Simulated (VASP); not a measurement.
# Au (P6_3/mmc) in VASP: notebook, part 3 of 3

VASP 6.6.1. Earlier steps stand in the parts before.

## 5. Electric field gradients, PBE (zz strain of +1 %)

INCAR reads:

```
SYSTEM = Au
PREC = Accurate
ENCUT = 400
EDIFF = 1E-8
ISMEAR = -1
SIGMA = 0.03
LREAL = .FALSE.
LASPH = .TRUE.
NELM = 120
ALGO = Normal
ISIF = 2
LWAVE = .FALSE.
LCHARG = .FALSE.
GGA = PE
LEFG = .TRUE.
NBANDS = 18
GGA_COMPAT = .FALSE.
```

KPOINTS reads:

```
regular mesh
0
G
  14 14 8
  0 0 0
```

POSCAR reads:

```
Au
1.0
    2.8999984104      0.0000000000      0.0000000000
   -1.4499992052      2.5114722944      0.0000000000
    0.0000000000      0.0000000000      4.9288000000
Au
2
Direct
    0.3333333333      0.6666666667      0.7500000000
    0.6666666667      0.3333333333      0.2500000000
```

Potentials or basis: VASP PAW PBE potentials, release 64 (Au).

Command:

```console
$ cat potpaw_PBE.64/Au/POTCAR > POTCAR
$ mpirun -np 1 vasp_std > vasp.out
```

OUTCAR:

```text
SYSTEM = Au
   PREC = Accurate
   ENCUT = 400
   EDIFF = 1E-8
   ISMEAR = -1
   LREAL = .FALSE.
   LASPH = .TRUE.
   NELM = 120
   ISIF = 2
   GGA = PE

 ion  position               nearest neighbor table
   1  0.333  0.667  0.750-   2 2.98   2 2.98   2 2.98   2 2.98   2 2.98   2 2.98
   2  0.667  0.333  0.250-   1 2.98   1 2.98   1 2.98   1 2.98   1 2.98   1 2.98

  LATTYP: Found a hexagonal cell.
 ALAT       =     2.8999984104
 C/A-ratio  =     1.6995871385

  Lattice vectors:

 A1 = (   2.8999984104,   0.0000000000,   0.0000000000)
 A2 = (  -1.4499992052,   2.5114722944,   0.0000000000)
 A3 = (   0.0000000000,   0.0000000000,   4.9288000000)

Analysis of symmetry for initial positions (statically):
=====================================================================
 Subroutine PRICEL returns:
 Original cell was already a primitive cell.

 Routine SETGRP: Setting up the symmetry group for a
 hexagonal supercell.

 Subroutine GETGRP returns: Found 24 space group operations
 (whereof 12 operations were pure point group operations)
 out of a pool of 24 trial point group operations.

The static configuration has the point symmetry D_3d.
 The point group associated with its full space group is D_6h.

Analysis of symmetry for dynamics (positions and initial velocities):
=====================================================================
 Subroutine PRICEL returns:
 Original cell was already a primitive cell.

 Routine SETGRP: Setting up the symmetry group for a
 hexagonal supercell.

 Subroutine GETGRP returns: Found 24 space group operations
 (whereof 12 operations were pure point group operations)
 out of a pool of 24 trial point group operations.

The dynamic configuration has the point symmetry D_3d.
 The point group associated with its full space group is D_6h.

 Subroutine INISYM returns: Found 24 space group operations
 (whereof 12 operations are pure point group operations),
 and found     1 'primitive' translations

----------------------------------------------------------------------------------------

                                     Primitive cell

  volume of cell :      35.8978

  direct lattice vectors                    reciprocal lattice vectors
     2.899998410  0.000000000  0.000000000     0.344827775  0.199086409  0.000000000
    -1.449999205  2.511472294  0.000000000     0.000000000  0.398172818  0.000000000
     0.000000000  0.000000000  4.928800000     0.000000000  0.000000000  0.202889141

  length of vectors
     2.899998410  2.899998410  4.928800000     0.398172818  0.398172818  0.202889141

  position of ions in fractional coordinates (direct lattice)
     0.333333333  0.666666667  0.750000000
     0.666666667  0.333333333  0.250000000

  ion indices of the primitive-cell ions
   primitive index   ion index
                 1           1
                 2           2

----------------------------------------------------------------------------------------

[... 70 lines left out ...]
   LREAL  =      F    real-space projection
   EDIFFG = 0.1E-06   stopping-criterion for IOM
   NSW    =      0    number of steps for IOM
   IBRION =     -1    ionic relax: 0-MD 1-quasi-New 2-CG
   NFREE  =      0    steps in history (QN), initial steepest desc. (CG)
   ISIF   =      2    stress and relaxation
   ISYM   =      2    0-nonsym 1-usesym 2-fastsym
   POTIM  = 0.5000    time-step for ionic-motion
   TEBEG  =    0.0;   TEEND  =   0.0 temperature during run
   PSTRESS=    0.0 pullay stress
   NELECT =      22.0000    total number of electrons
   NUPDOWN=      -1.0000    fix difference up-down
   EMIN   =  10.00;   EMAX   =-10.00  energy-range for DOS
   EFERMI =   0.00;   METHOD = LEGACY
   ISMEAR =    -1;   SIGMA  =   0.03  broadening in eV -4-tet -1-fermi 0-gaus
   EFERMI_NEDOS =   21; number of points for ismear=-14 and -15
   IALGO  =     38    algorithm
   IMIX   =      4    mixing-type and parameters
     AMIX     =   0.40;   BMIX     =  1.00
     AMIX_MAG =   1.60;   BMIX_MAG =  1.00
  volume/ion in A,a.u.               =      17.95       121.13
  Fermi-wavevector in a.u.,A,eV,Ry     =   1.390571  2.627799 26.309431  1.933689
  Thomas-Fermi vector in A             =   2.514494
   LORBIT       =      0    0 simple, 1 ext, 2 COOP (PROOUT), +10 PAW based schemes
   GGA     = PE    functional components
   LHFCALC =     F    Hartree Fock is set to
   AEXX    =    0.0000 exact exchange contribution
   IVDW    =     0    specifies the selected vdW correction
   LEPSILON=     F    determine dielectric tensor
   LRPA    =     F    only Hartree local field effects (RPA)
 non-spin polarized calculation
  energy-cutoff  :      400.00
  volume of cell :       35.90
 maximum number of plane-waves:       667
 NGX is ok and might be reduce to    20

 number of electron      21.9999992 magnetization

 Free energy of the ion-electron system (eV)
  ---------------------------------------------------
  ext. energy  EPLUGINS =         0.00000000
  ---------------------------------------------------
  free energy    TOTEN  =        -6.41915130 eV

  energy without entropy =       -6.41545590  energy(sigma->0) =       -6.41730360

 E-fermi :   8.6345     XC(G=0): -12.4054

 val. band max:        8.6204485384   @ k =   0.2143   0.0714   0.2500
 cond. band min:       8.6414957663   @ k =   0.4286   0.0714   0.2500
 fundamental gap:      0.0210472279
 Fermi energy:         8.6345356848

 k-point     1 :       0.0000    0.0000    0.0000
  band No.  band energies     occupation
      1      -0.6885      2.00000
      2       1.6540      2.00000
      3       3.9870      2.00000
      4       4.2996      2.00000
      5       4.2996      2.00000
      6       4.5695      2.00000
[... 481 lines left out ...]
      5       4.1398      2.00000
      6       4.2529      2.00000
[... 10 lines left out ...]
     17      19.3715      0.00000
     18      19.5830      0.00000

 [... further k-points ...]
[... 5 lines left out ...]
  --------------------------------------------------------------------------------------
  -------------------------------------------------------------------------------------
  Total        0.1502415      0.1502415      0.0310785     -0.0000000      0.0000000      0.0000000
  in kB        6.7055302      6.7055302      1.3870868     -0.0000000      0.0000000      0.0000000
  external PRESSURE =       4.9327157 kB  Pullay stress =       0.0000000 kB

 VOLUME and BASIS-vectors are now :
 -----------------------------------------------------------------------------
  energy-cutoff  :      400.00
  volume of cell :       35.90
      direct lattice vectors                 reciprocal lattice vectors
     2.899998410  0.000000000  0.000000000     0.344827775  0.199086409  0.000000000
    -1.449999205  2.511472294  0.000000000     0.000000000  0.398172818  0.000000000
     0.000000000  0.000000000  4.928800000     0.000000000  0.000000000  0.202889141

 POSITION                                       TOTAL-FORCE (eV/Angst)
 -----------------------------------------------------------------------------------
     -0.00000      1.67431      3.69660         0.000000     -0.000000      0.000000
      1.45000      0.83716      1.23220        -0.000000      0.000000      0.000000
 -----------------------------------------------------------------------------------
    total drift:                               -0.000000      0.000000     -0.000000

  FREE ENERGIE OF THE ION-ELECTRON SYSTEM (eV)
  ---------------------------------------------------
  free  energy   TOTEN  =        -6.4191513027 eV

  energy  without entropy=       -6.4154558965  energy(sigma->0) =       -6.41730360

 Electric field gradients (V/A^2)
---------------------------------------------------------------------
 ion       V_xx      V_yy      V_zz      V_xy      V_xz      V_yz
---------------------------------------------------------------------
   1     -10.982   -10.983    21.965    -0.000     0.000    -0.000
   2     -10.982   -10.983    21.965    -0.000    -0.000     0.000
---------------------------------------------------------------------

 Electric field gradients after diagonalization (V/A^2)
 (convention: |V_zz| > |V_xx| > |V_yy|)
----------------------------------------------------------------------
 ion       V_xx      V_yy      V_zz     asymmetry (V_yy - V_xx)/ V_zz
----------------------------------------------------------------------
   1     -10.983   -10.982    21.965       0.000
   2     -10.983   -10.982    21.965       0.000
----------------------------------------------------------------------

           NMR quadrupolar parameters

 Cq : quadrupolar parameter    Cq=e*Q*V_zz/h
 eta: asymmetry parameters     (V_yy - V_xx)/ V_zz
 Q  : nuclear electric quadrupole moment in mb (millibarn)
----------------------------------------------------------------------
 ion       Cq(MHz)       eta       Q (mb)
----------------------------------------------------------------------
   1       0.053       0.000       1.000
   2       0.053       0.000       1.000
----------------------------------------------------------------------
```

stdout:

```text
POSCAR found type information on POSCAR Au
 POSCAR found :  1 types and       2 ions
 scaLAPACK will be used
 LDA part: xc-table for (Slater+PW92), standard interpolation
 POSCAR, INCAR and KPOINTS ok, starting setup
 FFT: planning ... GRIDC
 FFT: planning ... GRID_SOFT
 FFT: planning ... GRID
 WAVECAR not read
 entering main loop
ion   1

ion   2
```

Run time: 36 s. Hardware: 1 thread of Intel Xeon 8259CL, shared host; peak memory 0.17 GiB.

Results:

```
Free energy                             : -6.4192 eV
Pressure                                : 0.5 GPa
Band gap on the k mesh                  : zero (bands 11 and 12 overlap by 6.33 eV)
Largest electric field gradient by atom : Au +22.0 V/Å²
```

Stress tensor (GPa, compression positive):
```
0.67 0.00 0.00
0.00 0.67 0.00
0.00 0.00 0.14
```

Electric field gradients, principal values (V/Å²):
| atom | least | middle | greatest (by size) |
| --- | --- | --- | --- |
| 1 Au | -10.982 | -10.983 | 21.965 |
| 2 Au | -10.982 | -10.983 | 21.965 |

Caveat: the cell differs from its parent crystal (zz strain of +1 %); without QUAD_EFG the Cq values of the log hold for a quadrupole moment of 1 mb, not for the nuclei; spin-orbit coupling is left out, which moves the levels of the heavy elements.

## 6. Summary

```csv
cell,gap on the mesh (eV),pressure (GPa)
"a = 2.900, b = 2.900, c = 4.782 Å, angles 90.0, 90.0, 120.0°, 2 atoms",none,4.9
"a = 2.900, b = 2.900, c = 4.831 Å, angles 90.0, 90.0, 120.0°, 2 atoms",none,3.2
"a = 2.900, b = 2.900, c = 4.929 Å, angles 90.0, 90.0, 120.0°, 2 atoms",none,0.5
```

Alike in all rows: task electric field gradients; level PBE; potentials or basis VASP PAW PBE potentials, release 64 (Au); no spin polarisation; k mesh 14 × 14 × 8; cutoff (eV) 400; smearing fermi-dirac 0.03 eV.

Caveats: spin-orbit coupling is left out, which moves the levels of the heavy elements; the cell stands under pressure (at least some runs).

Total energies depend on the potentials used, so only differences within one code and one set of settings carry meaning.

The gap in the log of VASP goes by the Fermi energy; the results here count the filled bands.